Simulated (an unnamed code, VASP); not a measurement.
Two plane-wave programs on Os

```
Os
1.0
     2.71752    0.00000    0.00000
    -1.35876    2.35345    0.00000
     0.00000    0.00000    4.28446
Os
2
Cartesian
  0.0000 1.5690 1.0711
  1.3588 0.7845 3.2133
```

Alike in both runs: task single point; functional LDA; k mesh 13 × 13 × 8; occupations gaussian, width 0.6 eV; no spin polarisation.

```csv
,VASP,unnamed code
version,VASP 6.6.1,unnamed code
potentials or method,"VASP PAW LDA potentials, release 64 (Os), cutoff 520 eV","plane waves (420 eV) with PAW, scalar-relativistic"
valence electrons in the cell,16,32
```

```tsv
	VASP	unnamed code	unnamed code less VASP
pressure (GPa)	1.9	0.9	-1.02
traceless stress, the component that is largest in VASP (GPa)	0.62	0.71	+0.086
```

LDA's correlation is that of Perdew and Zunger in VASP and of Perdew and Wang (1992) in the unnamed code. VASP's potentials hold 16 valence electrons a cell and the unnamed code's 32, so a difference there can come from the potentials and not from the codes.

Spin-orbit coupling is off throughout.

How long it took:

- unnamed code: 1.2 s of wall time on 2 threads of an Arm Neoverse V2, started by `dft run input.yaml --threads 2 --pin off --max-ram 5120MiB --backend cpu --events-out ev --progress --plain --runs-dir out`.

Each time is that of a single run on a shared host, so it is rough. A run may also have computed things that aren't shown. The unnamed code was a development build.
